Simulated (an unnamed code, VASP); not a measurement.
**One calculation of MgTe, two programs**

File INCAR:

```
PREC = Accurate
ENCUT = 600
EDIFF = 1E-6
ISMEAR = 0
SIGMA = 0.02
LREAL = F
LASPH = T
NELM = 120
ALGO = Normal
ISIF = 2
LWAVE = F
LCHARG = F
GGA = PS
NBANDS = 16
GGA_COMPAT = F
```

Contents of KPOINTS:

```
Automatic mesh
0
Gamma
  9 9 4
```

Contents of POSCAR:

```
MgTe
1.0
    4.5301093294      0.0000000000      0.0000000000
   -2.2650546647      3.9231897612      0.0000000000
    0.0000000000      0.0000000000      7.3641643502
Mg Te
2 2
Direct
    0.3333333333      0.6666666667      0.0001339411
    0.6666666667      0.3333333333      0.5001339411
    0.3333333333      0.6666666667      0.3768660589
    0.6666666667      0.3333333333      0.8768660589
```

Input for the unnamed code:

```yaml
crystal:
  lattice:
    - [4.5301093294, 0.0, 0.0]
    - [-2.2650546647, 3.9231897612, 0.0]
    - [0.0, 0.0, 7.3641643502]
  atoms:
    - { symbol: Mg, position: [0.3333333333, 0.6666666667, 0.0001339411] }
    - { symbol: Mg, position: [0.6666666667, 0.3333333333, 0.5001339411] }
    - { symbol: Te, position: [0.3333333333, 0.6666666667, 0.3768660589] }
    - { symbol: Te, position: [0.6666666667, 0.3333333333, 0.8768660589] }
basis:
  ecutwfc: 420
kpoints:
  mp_grid: { grid: [9, 9, 4] }
  band_path:
    path:
      - [[0.0, 0.0, 0.0], [0.5, 0.0, 0.0], [0.33333333, 0.33333333, 0.0], [0.0, 0.0, 0.0], [0.0, 0.0, 0.5], [0.5, 0.0, 0.5], [0.33333333, 0.33333333, 0.5], [0.0, 0.0, 0.5]]
      - [[0.5, 0.0, 0.5], [0.5, 0.0, 0.0]]
      - [[0.33333333, 0.33333333, 0.5], [0.33333333, 0.33333333, 0.0]]
    npoints: 10
hamiltonian:
  xc: pbesol
  pseudopotentials: { kind: paw, paw: { folder: soft_1 } }
scf:
  occupations: { method: gaussian, width: 0.02 }
  n_extra_bands: 8
output:
  forces: true
  stress: true
  eigenvalues: true
```

Alike in both runs: task single point; functional PBEsol; k mesh 9 × 9 × 4; occupations gaussian, width 0.02 eV; no spin polarisation.

|  | VASP | unnamed code |
| --- | --- | --- |
| version | VASP 6.6.1 | unnamed code |
| potentials or method | VASP PAW PBE potentials, release 64 (Mg, Te) | scalar-relativistic, plane waves, PAW |
| plane-wave cutoff (eV) | 600 | 420 |
| valence electrons in the cell | 16 | 52 |

|  | VASP | unnamed code | unnamed code less VASP |
| --- | --- | --- | --- |
| gap on the k mesh at the Fermi level (eV) | 2.48 | 2.48 | -0.003 |
| least direct gap on the mesh (eV) | 2.48 | 2.48 | -0.003 |
| pressure (GPa) | 0.8 | 0.8 | -0.04 |

VASP's potentials were made for PBE, not for PBEsol, and the unnamed code warns of the same on its side. VASP's potentials hold 16 valence electrons a cell and the unnamed code's 52, so a difference there can come from the potentials and not from the codes.

Spin-orbit coupling is off throughout.

Run times:

- unnamed code: 7.3 s of wall time on 4 threads of an Intel Xeon Platinum 8488C (Sapphire Rapids), started by `dft run input.yaml --threads 4 --pin off --max-ram 11264MiB --backend cpu --events-out ev --progress --plain --runs-dir out`.

Each run was timed once on a shared host, so it is rough. A run may also have computed things that aren't shown. The unnamed code was a development build. These times show the scale of the cost.
